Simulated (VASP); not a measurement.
## Cu2O: single point with r2SCAN

The system is Cu2O.

```
CELL_PARAMETERS angstrom
0.00000 2.54628 2.54628
2.54628 0.00000 2.54628
2.54628 2.54628 0.00000
ATOMIC_POSITIONS crystal
O 0.00000 0.00000 0.00000
Cu 0.25000 0.25000 0.25000
Cu 0.75000 0.75000 0.75000
```

* Program: VASP 6.6.1
* Task: single point
* Functional: r2SCAN
* Potentials or basis: VASP PAW PBE potentials, release 64 (O, Cu)
* Cutoff: 660 eV
* k mesh: 6 × 6 × 6
* Occupations: fermi-dirac, width 0.02 eV
* Spin: no spin polarisation

| Quantity | Value |
| --- | --- |
| Pressure | 0.2 GPa |
| Band gap on the k mesh | zero (bands 14 and 15 overlap by 0.11 eV) |

Levels at points of the mesh, in eV from the Fermi level:
```csv
k point,band 11,band 12,band 13,band 14,band 15,band 16,band 17,band 18
"(0.00, 0.00, 0.00)",-0.38,-0.38,-0.06,-0.06,-0.06,8.49,8.49,8.49
"(0.50, 0.00, 0.00)",-1.57,-1.25,0.02,0.02,1.24,4.18,9.59,9.59
"(0.50, 0.50, 0.00)",-1.16,-0.83,-0.61,-0.42,2.65,5.81,6.88,9.00
```

Wall time 48 s on 1 thread of AMD EPYC 9R45 96-Core Processor (Zen 5), on a shared host, peak memory 0.14 GiB.

Caveat: the PAW data sets were made with another functional, which shifts forces and pressure a little. With open d or f shells a metallic result of r2SCAN can be an artefact of self-interaction; +U or a hybrid may open a gap.
